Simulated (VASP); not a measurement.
# LaZr (P4/mmm) in VASP: further runs

Runs on LaZr. Level: PBE. Tasks: single point.

Everything below comes from runs of VASP 6.6.1. Logs are shortened: lines on timing, memory, paths and dates and some standing lists are left out, and cuts for length are marked.

## (1) The cell of the first run

The structure is tetragonal, space group P4/mmm (No. 123). The conventional cell has a = 3.431 Å, b = 3.431 Å, c = 4.852 Å, α = 90.00°, β = 90.00°, γ = 90.00°. Within 4.5 Å of La (site symmetry 4/mmm) lie 8 Zr at 3.43 Å and 4 La at 3.43 Å. Zr (site symmetry 4/mmm) has 8 La at 3.43 Å and 4 Zr at 3.43 Å within 4.5 Å.

## (2) Single point, PBE

Contents of INCAR:

```
PREC = Accurate
ENCUT = 500
EDIFF = 1E-6
ISMEAR = 1
SIGMA = 0.0111
LREAL = F
LASPH = T
NELM = 200
ALGO = Normal
ISIF = 2
LWAVE = F
LCHARG = F
GGA = PE
NBANDS = 18
GGA_COMPAT = F
LMAXMIX = 6
```

Contents of KPOINTS:

```
regular mesh
0
Gamma
  5 5 5
```

Contents of POSCAR:

```
LaZr
1.0
    3.4308527256      0.0000000000      0.0000000000
    0.0000000000      3.4308527256      0.0000000000
    0.0000000000      0.0000000000      4.8519305537
La Zr
1 1
Direct
    0.5000000000      0.5000000000      0.5000000000
    0.0000000000      0.0000000000      0.0000000000
```

Potentials or basis: VASP PAW PBE potentials, release 64 (La, Zr_sv).

Started as:

```console
> cat potpaw_PBE.64/La/POTCAR potpaw_PBE.64/Zr_sv/POTCAR > POTCAR
> mpirun -np 1 vasp_std > vasp.out
```

OUTCAR:

```text
PREC = Accurate
   ENCUT = 500
   EDIFF = 1E-6
   ISMEAR = 1
   LREAL = F
   LASPH = T
   NELM = 200
   ISIF = 2
   GGA = PE

 ion  position               nearest neighbor table
   1  0.500  0.500  0.500-   2 3.43   2 3.43   2 3.43   2 3.43   2 3.43   2 3.43   2 3.43   2 3.43

   2  0.000  0.000  0.000-   1 3.43   1 3.43   1 3.43   1 3.43   1 3.43   1 3.43   1 3.43   1 3.43

  LATTYP: Found a simple tetragonal cell.
 ALAT       =     3.4308527256
 C/A-ratio  =     1.4142054299

  Lattice vectors:

 A1 = (   3.4308527256,   0.0000000000,   0.0000000000)
 A2 = (   0.0000000000,   3.4308527256,   0.0000000000)
 A3 = (   0.0000000000,   0.0000000000,   4.8519305537)

Analysis of symmetry for initial positions (statically):
=====================================================================
 Subroutine PRICEL returns:
 Original cell was already a primitive cell.

 Routine SETGRP: Setting up the symmetry group for a
 simple tetragonal supercell.

 Subroutine GETGRP returns: Found 16 space group operations
 (whereof 16 operations were pure point group operations)
 out of a pool of 16 trial point group operations.

The static configuration has the point symmetry D_4h.

Analysis of symmetry for dynamics (positions and initial velocities):
=====================================================================
 Subroutine PRICEL returns:
 Original cell was already a primitive cell.

 Routine SETGRP: Setting up the symmetry group for a
 simple tetragonal supercell.

 Subroutine GETGRP returns: Found 16 space group operations
 (whereof 16 operations were pure point group operations)
 out of a pool of 16 trial point group operations.

The dynamic configuration has the point symmetry D_4h.

 Subroutine INISYM returns: Found 16 space group operations
 (whereof 16 operations are pure point group operations),
 and found     1 'primitive' translations

----------------------------------------------------------------------------------------

                                     Primitive cell

  volume of cell :      57.1109

  direct lattice vectors                    reciprocal lattice vectors
     3.430852726  0.000000000  0.000000000     0.291472727  0.000000000  0.000000000
     0.000000000  3.430852726  0.000000000     0.000000000  0.291472727  0.000000000
     0.000000000  0.000000000  4.851930554     0.000000000  0.000000000  0.206103527

  length of vectors
     3.430852726  3.430852726  4.851930554     0.291472727  0.291472727  0.206103527

  position of ions in fractional coordinates (direct lattice)
     0.500000000  0.500000000  0.500000000
     0.000000000  0.000000000  0.000000000

  ion indices of the primitive-cell ions
   primitive index   ion index
                 1           1
                 2           2

----------------------------------------------------------------------------------------

 KPOINTS: regular mesh

Automatic generation of k-mesh.
 Grid dimensions read from file:
 generate k-points for:    5    5    5

 Generating k-lattice:

  Cartesian coordinates                     Fractional coordinates (reciprocal lattice)
     0.058294545  0.000000000  0.000000000     0.200000000  0.000000000  0.000000000
     0.000000000  0.058294545  0.000000000     0.000000000  0.200000000  0.000000000
     0.000000000  0.000000000  0.041220705     0.000000000  0.000000000  0.200000000

  Length of vectors
     0.058294545  0.058294545  0.041220705

  Shift w.r.t. Gamma in fractional coordinates (k-lattice)
     0.000000000  0.000000000  0.000000000

 Subroutine IBZKPT returns following result:
 ===========================================

 Found     18 irreducible k-points:

 Following reciprocal coordinates:
            Coordinates               Weight
  0.000000  0.000000  0.000000      1.000000
  0.200000  0.000000  0.000000      4.000000
  0.400000  0.000000  0.000000      4.000000
  0.200000  0.200000  0.000000      4.000000
  0.400000  0.200000  0.000000      8.000000
  0.400000  0.400000  0.000000      4.000000
[... 10 lines left out ...]
  0.400000  0.200000  0.400000     16.000000
  0.400000  0.400000  0.400000      8.000000
   k-points           NKPTS =     18   k-points in BZ     NKDIM =     18   number of bands    NBANDS=     18
   number of dos      NEDOS =    301   number of ions     NIONS =      2
   total plane-waves  NPLWV =  28224
   dimension x,y,z NGX =    28 NGY =   28 NGZ =   36
   dimension x,y,z NGXF=    56 NGYF=   56 NGZF=   72
   ions per type =               1   1
   NGX,Y,Z   is equivalent  to a cutoff of  13.57, 13.57, 12.33 a.u.
   NGXF,Y,Z  is equivalent  to a cutoff of  27.14, 27.14, 24.67 a.u.
 SYSTEM =  unknown system
   PREC   = accura    normal or accurate (medium, high low for compatibility)
   ISTART =      0    job   : 0-new  1-cont  2-samecut
   ICHARG =      2    charge: 1-file 2-atom 10-const
   ISPIN  =      1    spin polarized calculation?
   LNONCOLLINEAR =      F non collinear calculations
   LSORBIT =      F    spin-orbit coupling
   LASPH  =      T    aspherical Exc in radial PAW
   ENCUT  =  500.0 eV  36.75 Ry    6.06 a.u.   6.26  6.26  8.85*2*pi/ulx,y,z
   NELM   =    200;   NELMIN=  2; NELMDL= -5     # of ELM steps
   EDIFF  = 0.1E-05   stopping-criterion for ELM
   LREAL  =      F    real-space projection
   EDIFFG = 0.1E-04   stopping-criterion for IOM
   NSW    =      0    number of steps for IOM
   IBRION =     -1    ionic relax: 0-MD 1-quasi-New 2-CG
   NFREE  =      0    steps in history (QN), initial steepest desc. (CG)
   ISIF   =      2    stress and relaxation
   ISYM   =      2    0-nonsym 1-usesym 2-fastsym
   POTIM  = 0.5000    time-step for ionic-motion
   TEBEG  =    0.0;   TEEND  =   0.0 temperature during run
   PSTRESS=    0.0 pullay stress
   NELECT =      23.0000    total number of electrons
   NUPDOWN=      -1.0000    fix difference up-down
   EMIN   =  10.00;   EMAX   =-10.00  energy-range for DOS
   EFERMI =   0.00;   METHOD = LEGACY
   ISMEAR =     1;   SIGMA  =   0.01  broadening in eV -4-tet -1-fermi 0-gaus
   EFERMI_NEDOS =   21; number of points for ismear=-14 and -15
   IALGO  =     38    algorithm
   IMIX   =      4    mixing-type and parameters
     AMIX     =   0.40;   BMIX     =  1.00
     AMIX_MAG =   1.60;   BMIX_MAG =  1.00
  volume/ion in A,a.u.               =      28.56       192.70
  Fermi-wavevector in a.u.,A,eV,Ry     =   1.208958  2.284599 19.885994  1.461579
  Thomas-Fermi vector in A             =   2.344550
   LORBIT       =      0    0 simple, 1 ext, 2 COOP (PROOUT), +10 PAW based schemes
   GGA     = PE    functional components
   LHFCALC =     F    Hartree Fock is set to
   AEXX    =    0.0000 exact exchange contribution
   IVDW    =     0    specifies the selected vdW correction
   LEPSILON=     F    determine dielectric tensor
   LRPA    =     F    only Hartree local field effects (RPA)
 non-spin polarized calculation
 Methfessel and Paxton  Order N= 1 SIGMA  =   0.01
  energy-cutoff  :      500.00
  volume of cell :       57.11
 maximum number of plane-waves:      1465
 NGX is ok and might be reduce to    28

 number of electron      23.0000001 magnetization

 Free energy of the ion-electron system (eV)
  ---------------------------------------------------
  ext. energy  EPLUGINS =         0.00000000
  ---------------------------------------------------
  free energy    TOTEN  =       -12.96872467 eV

  energy without entropy =      -12.96870093  energy(sigma->0) =      -12.96871676

 E-fermi :   8.7326     XC(G=0): -10.4318

 val. band max:        8.6801648142   @ k =   0.4000   0.2000   0.0000
 cond. band min:       8.7396897867   @ k =   0.2000   0.2000   0.2000
 fundamental gap:      0.0595249725
 Fermi energy:         8.7325764475

 k-point     1 :       0.0000    0.0000    0.0000
  band No.  band energies     occupation
      1     -40.2435      2.00000
      2     -23.5148      2.00000
      3     -18.3229      2.00000
      4     -18.1136      2.00000
      5     -18.1136      2.00000
      6      -7.2967      2.00000
[... 10 lines left out ...]
     17      11.3659      0.00000
     18      11.4193      0.00000

 k-point     2 :       0.2000    0.0000    0.0000
  band No.  band energies     occupation
      1     -40.2365      2.00000
      2     -23.4567      2.00000
      3     -18.3094      2.00000
      4     -18.2037      2.00000
      5     -18.1050      2.00000
      6      -7.2506      2.00000
[... 10 lines left out ...]
     17      11.1161      0.00000
     18      11.3820      0.00000

 k-point     3 :       0.4000    0.0000    0.0000
  band No.  band energies     occupation
      1     -40.2252      2.00000
      2     -23.3602      2.00000
      3     -18.3455      2.00000
      4     -18.2873      2.00000
      5     -18.0911      2.00000
      6      -8.0209      2.00000
[... 10 lines left out ...]
     17      11.1378      0.00000
     18      11.5833      0.00000

 k-point     4 :       0.2000    0.2000    0.0000
  band No.  band energies     occupation
      1     -40.2296      2.00000
      2     -23.3979      2.00000
      3     -18.2969      2.00000
      4     -18.1973      2.00000
      5     -18.1945      2.00000
      6      -7.1934      2.00000
[... 249 lines left out ...]
      4     -18.2025      2.00000
      5     -18.1954      2.00000
      6      -7.2752      2.00000
[... 10 lines left out ...]
     17      11.0715      0.00000
     18      11.5309      0.00000

 k-point    17 :       0.4000    0.2000    0.4000
  band No.  band energies     occupation
      1     -40.2183      2.00000
      2     -23.2952      2.00000
      3     -18.3492      2.00000
      4     -18.2840      2.00000
      5     -18.1829      2.00000
      6      -7.8961      2.00000
[... 10 lines left out ...]
     17      11.2694      0.00000
     18      11.5108      0.00000

 k-point    18 :       0.4000    0.4000    0.4000
  band No.  band energies     occupation
      1     -40.2073      2.00000
      2     -23.1964      2.00000
      3     -18.3302      2.00000
      4     -18.3276      2.00000
      5     -18.2657      2.00000
      6      -7.7902      2.00000
[... 10 lines left out ...]
     17      11.3302      0.00000
     18      11.7210      0.00000

------------------------ aborting loop because EDIFF is reached ----------------------------------------

  FORCE on cell =-STRESS in cart. coord.  units (eV):
  Direction    XX          YY          ZZ          XY          YZ          ZX
  --------------------------------------------------------------------------------------
  -------------------------------------------------------------------------------------
  Total        0.0241339      0.0241339      0.0210299      0.0000000     -0.0000000      0.0000000
  in kB        0.6770480      0.6770480      0.5899675      0.0000000     -0.0000000      0.0000000
  external PRESSURE =       0.6480212 kB  Pullay stress =       0.0000000 kB

 VOLUME and BASIS-vectors are now :
 -----------------------------------------------------------------------------
  energy-cutoff  :      500.00
  volume of cell :       57.11
      direct lattice vectors                 reciprocal lattice vectors
     3.430852726  0.000000000  0.000000000     0.291472727  0.000000000  0.000000000
     0.000000000  3.430852726  0.000000000     0.000000000  0.291472727  0.000000000
     0.000000000  0.000000000  4.851930554     0.000000000  0.000000000  0.206103527

 POSITION                                       TOTAL-FORCE (eV/Angst)
 -----------------------------------------------------------------------------------
      1.71543      1.71543      2.42597         0.000000      0.000000      0.000000
      0.00000      0.00000      0.00000         0.000000      0.000000      0.000000
 -----------------------------------------------------------------------------------
    total drift:                               -0.000000      0.000000      0.000000

  FREE ENERGIE OF THE ION-ELECTRON SYSTEM (eV)
  ---------------------------------------------------
  free  energy   TOTEN  =       -12.9687246738 eV

  energy  without entropy=      -12.9687009310  energy(sigma->0) =      -12.96871676
```

Wall time 31 s (1 thread of Intel Xeon (Emerald Rapids), shared host); peak memory 0.19 GiB.

Results:

```
Free energy            : -12.9687 eV
Pressure               : 0.1 GPa
Band gap on the k mesh : zero (an odd number of electrons rules out a gap without spin polarisation)
```

Caveat: the k points lie up to 0.37 Å⁻¹ apart, too coarse for converged energies and pressures of a metal; spin-orbit coupling is left out, which moves the levels of the heavy elements.

## (3) Single point, PBE

Contents of INCAR:

```
  ALGO = Normal
  EDIFF = 1E-6
  ENCUT = 500
  GGA = PE
  GGA_COMPAT = False
  ISIF = 2
  ISMEAR = 1
  LASPH = True
  LCHARG = True
  LELF = True
  LMAXMIX = 6
  LREAL = False
  LVHAR = True
  LWAVE = False
  NBANDS = 18
  NELM = 200
  PREC = Accurate
  SIGMA = 0.0111
```

Contents of KPOINTS:

```
k-points
0
Gamma
  5 5 5
```

Contents of POSCAR:

```
LaZr
1.0
    3.4308512783      0.0000000000      0.0000000000
    0.0000000000      3.4308512783      0.0000000000
    0.0000000000      0.0000000000      4.8519197557
La Zr
1 1
Direct
    0.5000000000      0.5000000000      0.5000000000
    0.0000000000      0.0000000000      0.0000000000
```

Potentials or basis: VASP PAW PBE potentials, release 64 (La, Zr_sv).

Started as:

```console
> cat potpaw_PBE.64/La/POTCAR potpaw_PBE.64/Zr_sv/POTCAR > POTCAR
> mpirun -np 1 vasp_std > vasp.out
```

Run time: 22 s. Hardware: 1 thread of Intel Xeon 8481C, shared host; peak memory 0.19 GiB.

The run converged. Its results:

| Quantity | Value |
| --- | --- |
| Free energy | -12.9687 eV |
| Pressure | 0.1 GPa |
| Band gap on the k mesh | zero (an odd number of electrons rules out a gap without spin polarisation) |

Levels at points of the mesh, in eV from the Fermi level:
```
           k point  band 8  band 9  band 10  band 11  band 12  band 13  band 14  band 15
(0.00, 0.00, 0.00)  -15.30   -4.23    -2.33    -1.79     1.12     1.12     1.32     2.24
```

Caveat: the k points lie up to 0.37 Å⁻¹ apart, too coarse for converged energies and pressures of a metal; spin-orbit coupling is left out, which moves the levels of the heavy elements.

The gap in the log of VASP goes by the Fermi energy; the results here count the filled bands.